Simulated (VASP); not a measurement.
# SrVO3 (Pm-3m) in VASP: a series of runs

Runs on SrVO3. Level: PBE. Tasks: single point.

Everything below comes from runs of VASP 6.6.1. Logs are shortened: lines on timing, memory, paths and dates and some standing lists are left out, and cuts for length are marked.

## (1) The cell of the first run

Symmetry: Pm-3m, No. 221, cubic system. Conventional cell: a = 3.806 Å, b = 3.806 Å, c = 3.806 Å, α = 90.00°, β = 90.00°, γ = 90.00°. Within 3.5 Å of Sr (site symmetry m-3m) lie 12 O at 2.69 Å and 8 V at 3.30 Å. V (site symmetry m-3m) has 6 O at 1.90 Å within 2.5 Å. O (site symmetry 4/mmm) has 2 V at 1.90 Å within 2.5 Å.

## (2) Single point, PBE (11.02 Å³/atom)

The input, INCAR:

```
SYSTEM = SrVO3
ALGO = Normal ; EDIFF = 1E-7
ENCUT = 520 ; GGA = PE
ISIF = 2 ; ISMEAR = 0
LASPH = .TRUE. ; LCHARG = .TRUE.
LELF = .TRUE. ; LREAL = .FALSE.
LVHAR = .TRUE. ; LWAVE = .FALSE.
NBANDS = 28 ; NELM = 60
PREC = Accurate ; SIGMA = 0.05
```

The input, KPOINTS:

```
k-points
0
G
  8 8 8
  0 0 0
```

The input, POSCAR:

```
SrVO3
1.0
    3.8057070745      0.0000000000      0.0000000000
    0.0000000000      3.8057070745      0.0000000000
    0.0000000000      0.0000000000      3.8057070745
Sr V O
1 1 3
Direct
    0.5000000000      0.5000000000      0.5000000000
    0.0000000000      0.0000000000      0.0000000000
    0.5000000000      0.0000000000      0.0000000000
    0.0000000000      0.5000000000      0.0000000000
    0.0000000000      0.0000000000      0.5000000000
```

Potentials or basis: VASP PAW PBE potentials, release 64 (Sr_sv, V_sv, O).

The run is started by

```
$ cat potpaw_PBE.64/Sr_sv/POTCAR potpaw_PBE.64/V_sv/POTCAR potpaw_PBE.64/O/POTCAR > POTCAR
$ mpirun -np 1 vasp_std > vasp.out
```

OUTCAR:

```text
SYSTEM = SrVO3
   EDIFF = 1E-7
   ENCUT = 520
   GGA = PE
   ISIF = 2
   ISMEAR = 0
   LASPH = .TRUE.
   LREAL = .FALSE.
   NELM = 60
   PREC = Accurate

 ion  position               nearest neighbor table
   1  0.500  0.500  0.500-   3 2.69   4 2.69   5 2.69   3 2.69   4 2.69   3 2.69   5 2.69   3 2.69
                             4 2.69   5 2.69   4 2.69   5 2.69   2 3.30   2 3.30   2 3.30   2 3.30
   2  0.000  0.000  0.000-   3 1.90   4 1.90   5 1.90   5 1.90   4 1.90   3 1.90   1 3.30   1 3.30
                             1 3.30   1 3.30   1 3.30   1 3.30   1 3.30   1 3.30
   3  0.500  0.000  0.000-   2 1.90   2 1.90   1 2.69   1 2.69   1 2.69   1 2.69
   4  0.000  0.500  0.000-   2 1.90   2 1.90   1 2.69   1 2.69   1 2.69   1 2.69
   5  0.000  0.000  0.500-   2 1.90   2 1.90   1 2.69   1 2.69   1 2.69   1 2.69

  LATTYP: Found a simple cubic cell.
 ALAT       =     3.8057070745

  Lattice vectors:

 A1 = (   3.8057070745,   0.0000000000,   0.0000000000)
 A2 = (   0.0000000000,   3.8057070745,   0.0000000000)
 A3 = (   0.0000000000,   0.0000000000,   3.8057070745)

Analysis of symmetry for initial positions (statically):
=====================================================================
 Subroutine PRICEL returns:
 Original cell was already a primitive cell.

 Routine SETGRP: Setting up the symmetry group for a
 simple cubic supercell.

 Subroutine GETGRP returns: Found 48 space group operations
 (whereof 48 operations were pure point group operations)
 out of a pool of 48 trial point group operations.

The static configuration has the point symmetry O_h .

Analysis of symmetry for dynamics (positions and initial velocities):
=====================================================================
 Subroutine PRICEL returns:
 Original cell was already a primitive cell.

 Routine SETGRP: Setting up the symmetry group for a
 simple cubic supercell.

 Subroutine GETGRP returns: Found 48 space group operations
 (whereof 48 operations were pure point group operations)
 out of a pool of 48 trial point group operations.

The dynamic configuration has the point symmetry O_h .

 Subroutine INISYM returns: Found 48 space group operations
 (whereof 48 operations are pure point group operations),
 and found     1 'primitive' translations

----------------------------------------------------------------------------------------

                                     Primitive cell

  volume of cell :      55.1196

  direct lattice vectors                    reciprocal lattice vectors
     3.805707074  0.000000000  0.000000000     0.262763261  0.000000000  0.000000000
     0.000000000  3.805707074  0.000000000     0.000000000  0.262763261  0.000000000
     0.000000000  0.000000000  3.805707074     0.000000000  0.000000000  0.262763261

  length of vectors
     3.805707074  3.805707074  3.805707074     0.262763261  0.262763261  0.262763261

  position of ions in fractional coordinates (direct lattice)
     0.500000000  0.500000000  0.500000000
     0.000000000  0.000000000  0.000000000
     0.500000000  0.000000000  0.000000000
     0.000000000  0.500000000  0.000000000
     0.000000000  0.000000000  0.500000000

  ion indices of the primitive-cell ions
   primitive index   ion index
                 1           1
                 2           2
                 3           3
                 4           4
                 5           5

----------------------------------------------------------------------------------------

 KPOINTS: k-points

Automatic generation of k-mesh.
 Grid dimensions read from file:
 generate k-points for:    8    8    8

 Generating k-lattice:

  Cartesian coordinates                     Fractional coordinates (reciprocal lattice)
     0.032845408  0.000000000  0.000000000     0.125000000  0.000000000  0.000000000
     0.000000000  0.032845408  0.000000000     0.000000000  0.125000000  0.000000000
     0.000000000  0.000000000  0.032845408     0.000000000  0.000000000  0.125000000

  Length of vectors
     0.032845408  0.032845408  0.032845408

  Shift w.r.t. Gamma in fractional coordinates (k-lattice)
     0.000000000  0.000000000  0.000000000

 Subroutine IBZKPT returns following result:
 ===========================================

 Found     35 irreducible k-points:

 Following reciprocal coordinates:
            Coordinates               Weight
  0.000000  0.000000  0.000000      1.000000
  0.125000  0.000000  0.000000      6.000000
  0.250000  0.000000  0.000000      6.000000
  0.375000  0.000000  0.000000      6.000000
  0.500000  0.000000  0.000000      3.000000
  0.125000  0.125000  0.000000     12.000000
[... 16 lines left out ...]
  0.375000  0.375000  0.125000     24.000000
  0.500000  0.375000  0.125000     24.000000
 [... further k-points ...]
   k-points           NKPTS =     35   k-points in BZ     NKDIM =     35   number of bands    NBANDS=     28
   number of dos      NEDOS =    301   number of ions     NIONS =      5
   total plane-waves  NPLWV =  21952
   dimension x,y,z NGX =    28 NGY =   28 NGZ =   28
   dimension x,y,z NGXF=    56 NGYF=   56 NGZF=   56
   ions per type =               1   1   3
   NGX,Y,Z   is equivalent  to a cutoff of  12.23, 12.23, 12.23 a.u.
   NGXF,Y,Z  is equivalent  to a cutoff of  24.46, 24.46, 24.46 a.u.
 SYSTEM =  SrVO3
   PREC   = accura    normal or accurate (medium, high low for compatibility)
   ISTART =      0    job   : 0-new  1-cont  2-samecut
   ICHARG =      2    charge: 1-file 2-atom 10-const
   ISPIN  =      1    spin polarized calculation?
   LNONCOLLINEAR =      F non collinear calculations
   LSORBIT =      F    spin-orbit coupling
   LASPH  =      T    aspherical Exc in radial PAW
   ENCUT  =  520.0 eV  38.22 Ry    6.18 a.u.   7.08  7.08  7.08*2*pi/ulx,y,z
   NELM   =     60;   NELMIN=  2; NELMDL= -5     # of ELM steps
   EDIFF  = 0.1E-06   stopping-criterion for ELM
   LREAL  =      F    real-space projection
   EDIFFG = 0.1E-05   stopping-criterion for IOM
   NSW    =      0    number of steps for IOM
   IBRION =     -1    ionic relax: 0-MD 1-quasi-New 2-CG
   NFREE  =      0    steps in history (QN), initial steepest desc. (CG)
   ISIF   =      2    stress and relaxation
   ISYM   =      2    0-nonsym 1-usesym 2-fastsym
   POTIM  = 0.5000    time-step for ionic-motion
   TEBEG  =    0.0;   TEEND  =   0.0 temperature during run
   PSTRESS=    0.0 pullay stress
   NELECT =      41.0000    total number of electrons
   NUPDOWN=      -1.0000    fix difference up-down
   EMIN   =  10.00;   EMAX   =-10.00  energy-range for DOS
   EFERMI =   0.00;   METHOD = LEGACY
   ISMEAR =     0;   SIGMA  =   0.05  broadening in eV -4-tet -1-fermi 0-gaus
   EFERMI_NEDOS =   21; number of points for ismear=-14 and -15
   IALGO  =     38    algorithm
   IMIX   =      4    mixing-type and parameters
     AMIX     =   0.40;   BMIX     =  1.00
     AMIX_MAG =   1.60;   BMIX_MAG =  1.00
  volume/ion in A,a.u.               =      11.02        74.39
  Fermi-wavevector in a.u.,A,eV,Ry     =   1.483317  2.803063 29.935954  2.200231
  Thomas-Fermi vector in A             =   2.596994
   LORBIT       =      0    0 simple, 1 ext, 2 COOP (PROOUT), +10 PAW based schemes
   GGA     = PE    functional components
   LHFCALC =     F    Hartree Fock is set to
   AEXX    =    0.0000 exact exchange contribution
   IVDW    =     0    specifies the selected vdW correction
   LEPSILON=     F    determine dielectric tensor
   LRPA    =     F    only Hartree local field effects (RPA)
 non-spin polarized calculation
 Gauss-broadening in eV      SIGMA  =   0.05
  energy-cutoff  :      520.00
  volume of cell :       55.12
 maximum number of plane-waves:      1503
   NGX = 15   NGY = 15   NGZ = 15

 number of electron      40.9999959 magnetization

 Free energy of the ion-electron system (eV)
  ---------------------------------------------------
  ext. energy  EPLUGINS =         0.00000000
  ---------------------------------------------------
  free energy    TOTEN  =       -39.20406528 eV

  energy without entropy =      -39.19910999  energy(sigma->0) =      -39.20158764

 E-fermi :   6.7824     XC(G=0): -11.7263

 val. band max:        6.7222482979   @ k =   0.2500   0.2500   0.0000
 cond. band min:       6.7884567047   @ k =   0.2500   0.0000   0.0000
 fundamental gap:      0.0662084067
 Fermi energy:         6.7824475559

 k-point     1 :       0.0000    0.0000    0.0000
  band No.  band energies     occupation
      1     -59.2271      2.00000
      2     -33.0782      2.00000
      3     -33.0782      2.00000
      4     -33.0782      2.00000
      5     -27.9378      2.00000
      6     -13.3418      2.00000
[... 20 lines left out ...]
     27      10.1377      0.00000
     28      11.5633      0.00000

 k-point     2 :       0.1250    0.0000    0.0000
  band No.  band energies     occupation
      1     -59.2269      2.00000
      2     -33.0842      2.00000
      3     -33.0779      2.00000
      4     -33.0779      2.00000
      5     -27.9323      2.00000
      6     -13.3463      2.00000
[... 20 lines left out ...]
     27      10.4387      0.00000
     28      11.9406      0.00000

 k-point     3 :       0.2500    0.0000    0.0000
  band No.  band energies     occupation
      1     -59.2266      2.00000
      2     -33.0989      2.00000
      3     -33.0772      2.00000
      4     -33.0772      2.00000
      5     -27.9190      2.00000
      6     -13.4015      2.00000
[... 20 lines left out ...]
     27      11.1627      0.00000
     28      12.9526      0.00000

 k-point     4 :       0.3750    0.0000    0.0000
  band No.  band energies     occupation
      1     -59.2263      2.00000
      2     -33.1134      2.00000
      3     -33.0765      2.00000
      4     -33.0765      2.00000
      5     -27.9056      2.00000
      6     -13.5010      2.00000
[... 578 lines left out ...]
     27      13.1452      0.00000
     28      13.4638      0.00000

 k-point    23 :       0.3750    0.3750    0.1250
  band No.  band energies     occupation
      1     -59.2254      2.00000
      2     -33.1106      2.00000
      3     -33.1102      2.00000
      4     -33.0807      2.00000
      5     -27.8781      2.00000
      6     -12.8750      2.00000
[... 20 lines left out ...]
     27      13.2351      0.00000
     28      13.6556      0.00000

 k-point    24 :       0.5000    0.3750    0.1250
  band No.  band energies     occupation
      1     -59.2253      2.00000
      2     -33.1162      2.00000
      3     -33.1100      2.00000
      4     -33.0805      2.00000
      5     -27.8741      2.00000
      6     -12.7690      2.00000
[... 20 lines left out ...]
     27      13.1969      0.00000
     28      13.7953      0.00000

 [... further k-points ...]

------------------------ aborting loop because EDIFF is reached ----------------------------------------

  FORCE on cell =-STRESS in cart. coord.  units (eV):
  Direction    XX          YY          ZZ          XY          YZ          ZX
  --------------------------------------------------------------------------------------
  -------------------------------------------------------------------------------------
  Total        3.1331617      3.1331617      3.1331617      0.0000000      0.0000000     -0.0000000
  in kB       91.0725118     91.0725118     91.0725118      0.0000000      0.0000000     -0.0000000
  external PRESSURE =      91.0725118 kB  Pullay stress =       0.0000000 kB

 VOLUME and BASIS-vectors are now :
 -----------------------------------------------------------------------------
  energy-cutoff  :      520.00
  volume of cell :       55.12
      direct lattice vectors                 reciprocal lattice vectors
     3.805707074  0.000000000  0.000000000     0.262763261  0.000000000  0.000000000
     0.000000000  3.805707074  0.000000000     0.000000000  0.262763261  0.000000000
     0.000000000  0.000000000  3.805707074     0.000000000  0.000000000  0.262763261

 POSITION                                       TOTAL-FORCE (eV/Angst)
 -----------------------------------------------------------------------------------
      1.90285      1.90285      1.90285         0.000000      0.000000      0.000000
      0.00000      0.00000      0.00000         0.000000      0.000000      0.000000
      1.90285      0.00000      0.00000         0.000000      0.000000      0.000000
      0.00000      1.90285      0.00000         0.000000      0.000000      0.000000
      0.00000      0.00000      1.90285         0.000000      0.000000      0.000000
 -----------------------------------------------------------------------------------
    total drift:                               -0.000000      0.000000     -0.000000

  FREE ENERGIE OF THE ION-ELECTRON SYSTEM (eV)
  ---------------------------------------------------
  free  energy   TOTEN  =       -39.2040652850 eV

  energy  without entropy=      -39.1991099916  energy(sigma->0) =      -39.20158764
```

Wall time 40 s (1 thread of Intel Xeon Platinum 8488C (Sapphire Rapids), shared host); peak memory 0.19 GiB.

Results:

| Quantity | Value |
| --- | --- |
| Free energy | -39.2041 eV |
| Pressure | 9.1 GPa |
| Band gap on the k mesh | zero (an odd number of electrons rules out a gap without spin polarisation) |

Levels at points of the mesh, in eV from the Fermi level:
```tsv
k point	band 16	band 17	band 18	band 19	band 20	band 21	band 22	band 23	band 24	band 25
(0.00, 0.00, 0.00)	-3.54	-3.54	-2.64	-2.64	-2.64	-1.16	-1.16	-1.16	1.21	1.21
(0.50, 0.00, 0.00)	-4.88	-4.88	-4.45	-3.11	-3.11	-1.02	0.86	0.86	1.24	3.61
(0.50, 0.50, 0.00)	-5.46	-4.35	-3.89	-3.89	-2.37	0.84	0.84	1.21	2.29	5.54
(0.50, 0.50, 0.50)	-6.23	-6.23	-2.27	-2.27	-2.27	1.45	1.45	1.45	5.10	5.10
```

Caveat: the cell stands under pressure; an odd number of electrons without spin polarisation forces a metal; a magnetic or distorted state may lie lower; the run has no spin polarisation; semilocal functionals often make such compounds metallic where correlation or magnetic order opens a gap, which also shifts bond lengths. With open d or f shells a metallic result of PBE can be an artefact of self-interaction; +U or a hybrid may open a gap.

[end of part 1 of 3]
